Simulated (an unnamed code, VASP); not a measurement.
# Sc2InSbAs2 in VASP and in the unnamed code

Contents of INCAR:

```
SYSTEM = Sc2InSbAs2
ALGO = Normal
EDIFF = 1E-6
EDIFFG = -0.04
ENCUT = 600
GGA = PE
IBRION = 2
ISIF = 3
ISMEAR = 0
LASPH = .TRUE.
LCHARG = .FALSE.
LREAL = .FALSE.
LWAVE = .FALSE.
NELM = 60
NSW = 90
PREC = Accurate
SIGMA = 0.1
```

Contents of KPOINTS:

```
k-points
0
G
  6 6 2
  0 0 0
```

The input POSCAR:

```
Sc2InSbAs2
1.0
    4.5511687800      0.0000000000      0.0000000000
   -2.2755843900      3.9414277800      0.0000000000
    0.0000000000      0.0000000000      9.6020060500
Sc In Sb As
2 1 1 2
Direct
    0.3333333300      0.6666666700      0.0000000000
    0.6666666700      0.3333333300      0.0000000000
    0.0000000000      0.0000000000      0.0000000000
    0.0000000000      0.0000000000      0.5000000000
    0.0000000000      0.0000000000      0.2792641600
    0.0000000000      0.0000000000      0.7207358400
```

Input for the unnamed code:

```yaml
crystal:
  lattice:
    - [4.55116878, 0.0, 0.0]
    - [-2.27558439, 3.94142778, 0.0]
    - [0.0, 0.0, 9.60200605]
  atoms:
    - { symbol: Sc, position: [0.33333333, 0.66666667, 0.0] }
    - { symbol: Sc, position: [0.66666667, 0.33333333, 0.0] }
    - { symbol: In, position: [0.0, 0.0, 0.0] }
    - { symbol: Sb, position: [0.0, 0.0, 0.5] }
    - { symbol: As, position: [0.0, 0.0, 0.27926416] }
    - { symbol: As, position: [0.0, 0.0, 0.72073584] }
basis:
  ecutwfc: 420
kpoints:
  mp_grid: { grid: [6, 6, 2] }
hamiltonian:
  xc: pbe
scf:
  occupations: { method: gaussian, width: 0.1 }
  lower_state_search: "off"
output:
  forces: true
  stress: true
  eigenvalues: true
relax:
  adjacent_minimum: "off"
  f_tol: 0.04
  max_steps: 70
  cell: { stress_tol: 0.4 }
```

Alike in both runs: task relaxation of cell and atoms; functional PBE; k mesh 6 × 6 × 2; occupations gaussian, width 0.1 eV; no spin polarisation.

|  | VASP | unnamed code |
| --- | --- | --- |
| version | VASP 6.6.1 | unnamed code |
| potentials or method | VASP PAW PBE potentials, release 64 (Sc_sv, In_d, Sb, As), cutoff 600 eV | scalar-relativistic, plane waves, PAW |
| valence electrons in the cell | 50 | 80 |

VASP gave:

```
gap on the k mesh at the Fermi level, each at its own relaxed structure (eV)  : none
relaxed volume (Å³/atom)                                                      : 41.31
relaxed length of the cell vector where the two differ most in proportion (Å) : 5.241
```

**Question.** Estimate the unnamed code's values.

**Answer.** gap on the k mesh at the Fermi level, each at its own relaxed structure (eV): none; relaxed volume (Å³/atom): 41.17; relaxed length of the cell vector where the two differ most in proportion (Å): 5.233.

A gap of «none» marks a metal or a gap that the smearing closes. VASP's potentials hold 50 valence electrons a cell and the unnamed code's 80, so a difference there can come from the potentials and not from the codes.

Spin-orbit coupling is off throughout. Noted on VASP's run: the volume moved by over 15 %.

Cost of the runs:

|  | VASP | unnamed code |
| --- | --- | --- |
| wall time | not given | 69 s |
| run on | 1 core | 1 thread |
| processor | Intel Xeon 6975P-C (Granite Rapids) | Arm Neoverse V2 |
| launch command | `mpirun -np 1 vasp_std > vasp.out` | `dft run input.yaml --threads 1 --pin off --max-ram 2560MiB --backend cpu --events-out ev --progress --plain --runs-dir out` |

Each run was timed once on a host shared with other jobs, which can slow it. The unnamed code's time covers its whole relaxation, of 9 steps. The unnamed code was a development build. These times show the scale of the cost.
